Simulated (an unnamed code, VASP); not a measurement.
TiMnF3: VASP beside the unnamed code

File POSCAR:

```
TiMnF3
1.0
    3.7217784900      0.0000000000      0.0000000000
    0.0000000000      3.7217784900      0.0000000000
    0.0000000000      0.0000000000      3.7217784900
Ti Mn F
1 1 3
Direct
    0.5000000000      0.5000000000      0.5000000000
    0.0000000000      0.0000000000      0.0000000000
    0.5000000000      0.5000000000      0.0000000000
    0.0000000000      0.5000000000      0.5000000000
    0.5000000000      0.0000000000      0.5000000000
```

Contents of INCAR.step1:

```
ALGO = Normal ; EDIFF = 1E-4
ENCUT = 600 ; GGA = PE
ISMEAR = 0 ; ISPIN = 2
LASPH = T ; LCHARG = F
LMAXMIX = 4 ; LREAL = F
LWAVE = T ; MAGMOM = 1 -4.5 0 0 0
NELM = 150 ; PREC = Accurate
SIGMA = 0.01
```

INCAR.step2

```
ALGO = Normal ; EDIFF = 1E-6
EDIFFG = -0.01 ; ENCUT = 600
IBRION = 2 ; ISIF = 3
ISMEAR = 0 ; ISPIN = 2
ISTART = 1 ; LASPH = T
LCHARG = F ; LMAXMIX = 4
LMIXTAU = T ; LORBIT = 11
LREAL = F ; LWAVE = F
MAGMOM = 1 -4.5 0 0 0 ; METAGGA = R2SCAN
NELM = 150 ; NSW = 60
PREC = Accurate ; SIGMA = 0.01
```

Contents of KPOINTS:

```
k-points
0
Gamma
  5 5 5
```

Input for the unnamed code:

```yaml
crystal:
  lattice:
    - [3.72177849, 0.0, 0.0]
    - [0.0, 3.72177849, 0.0]
    - [0.0, 0.0, 3.72177849]
  atoms:
    - { symbol: Ti, position: [0.5, 0.5, 0.5], spin: 1.0 }
    - { symbol: Mn, position: [0.0, 0.0, 0.0], spin: -4.5 }
    - { symbol: F, position: [0.5, 0.5, 0.0] }
    - { symbol: F, position: [0.0, 0.5, 0.5] }
    - { symbol: F, position: [0.5, 0.0, 0.5] }
kpoints:
  mp_grid: { grid: [5, 5, 5], shift: [0, 0, 0] }
magnetization:
  spin_polarized: true
scf:
  occupations: { method: gaussian, width: 0.01 }
  mixing: { algorithm: anderson, beta: 0.5 }
hamiltonian:
  pseudopotentials: { kind: paw }
  xc: r2scan
basis:
  ecutwfc: 500
output:
  forces: true
  stress: true
  eigenvalues: true
  write_density: true
  write_potential: true
  elf: true
  volumetric_format: npy
relax:
  max_steps: 40
  cell: {}
```

Alike in both runs: task relaxation of cell and atoms; functional r2SCAN; k mesh 5 × 5 × 5; occupations gaussian, width 0.01 eV; collinear spin.

|  | VASP | unnamed code |
| --- | --- | --- |
| version | VASP 6.6.1 | unnamed code |
| potentials or method | VASP PAW PBE potentials, release 64 (Ti_sv, Mn_pv, F) | PAW plane waves |
| plane-wave cutoff (eV) | 600 | 500 |
| valence electrons in the cell | 46 | 48 |

```csv
,VASP,unnamed code,unnamed code less VASP
"gap on the k mesh at the Fermi level, each at its own relaxed structure (eV)",none,none,-
net moment per atom (μB),0.80,0.80,0.000
size of the moment on the site where the two differ most (μB),1.46,1.18,-0.279
relaxed volume (Å³/atom),14.27,14.29,+0.018
relaxed length of the cell vector where the two differ most in proportion (Å),4.148,4.149,+0.0018
```

VASP's potentials were made for PBE, not for r2SCAN. Site moments also hang on the region over which each program counts them. A gap of «none» marks a metal or a gap that the smearing closes. VASP's potentials hold 46 valence electrons a cell and the unnamed code's 48, so a difference there can come from the potentials and not from the codes.

Noted on VASP's run: the volume moved by over 15 %.

Run times:

- unnamed code: 55 s of wall time on 1 thread of an Intel Xeon 6975P-C (Granite Rapids), started by `dft run input.yaml --threads 1 --pin off --max-ram 2560MiB --backend cpu --events-out ev --progress --plain --runs-dir out`.

Each run was timed once on a shared host, so it is rough. The unnamed code's time covers its whole relaxation, of 9 steps. The unnamed code was a development build.
